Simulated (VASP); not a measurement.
Crystal: Mg3CdS2.

```
Mg Cd S
1.0
     5.81830    0.00000    0.00000
    -2.90915    5.03879    0.00000
     0.00000    0.00000    4.47717
Mg Cd S
3 1 2
Cartesian
  -1.4546 2.5194 2.2386
  1.4546 2.5194 2.2386
  2.9091 0.0000 2.2386
  0.0000 0.0000 0.0000
  2.9091 1.6796 0.0000
  0.0000 3.3592 0.0000
```

The cell was generated, and may not be a known phase.

| Item | Value |
| --- | --- |
| Program | VASP 6.6.1 |
| Task | relaxation of cell and atoms |
| Functional | PBE |
| Potentials or basis | VASP PAW PBE potentials, release 64 (Mg, Cd, S) |
| Cutoff | 600 eV |
| k mesh | 6 × 6 × 8 |
| Occupations | gaussian, width 0.1 eV |
| Spin | no spin polarisation |

At the start: pressure -0.9 GPa; volume 21.88 Å³/atom.

Where does the relaxation end?

Over 11 steps the energy falls by 399.9 meV/atom and the volume is 22.19 Å³/atom (+1.4 %); space group P6/mmm (No. 191, to 0.1 Å) before and after.

Step by step:
| step | energy change (eV) | largest force (eV/Å) | pressure (GPa) | volume (Å³) |
| --- | --- | --- | --- | --- |
| 1 | 0.0000 | 0.0000 | -0.92 | 131.26 |
| 2 | -1.4151 | 0.0000 | 0.64 | 128.03 |
| 3 | -2.0011 | 0.0000 | 2.17 | 125.00 |
| 4 | -1.9390 | 0.0000 | 8.07 | 116.58 |
| 5 | -2.2070 | 0.0000 | 5.31 | 120.29 |
| 6 | -2.2244 | 0.0000 | 4.77 | 121.04 |
| 7 | -2.3966 | 0.0000 | -0.35 | 134.23 |
| 8 | -2.3989 | 0.0000 | 0.13 | 132.69 |
| 9 | -2.3989 | 0.0000 | 0.06 | 132.93 |
| 10 | -2.3996 | 0.0000 | -0.01 | 133.07 |
| 11 | -2.3997 | 0.0000 | -0.05 | 133.14 |

Final structure:
```
Mg Cd S
1.0
     6.63317    0.00000    0.00000
    -3.31658    5.74449    0.00000
     0.00000    0.00000    3.49423
Mg Cd S
3 1 2
Direct
  0.00000 0.50000 0.50000
  0.50000 0.50000 0.50000
  0.50000 0.00000 0.50000
  0.00000 0.00000 0.00000
  0.66667 0.33333 0.00000
  0.33333 0.66667 0.00000
```

Caveat: a cell axis changed by over 15 % at a fixed basis, so the end point is rough.

Run time: the PBE cell relaxation behind this (6 atoms in its input) took 6.8 min on one MPI rank of Intel Xeon Platinum 8488C (Sapphire Rapids). The command was `mpirun -np 1 vasp_std > vasp.out`. The host was shared, so the time is rough.
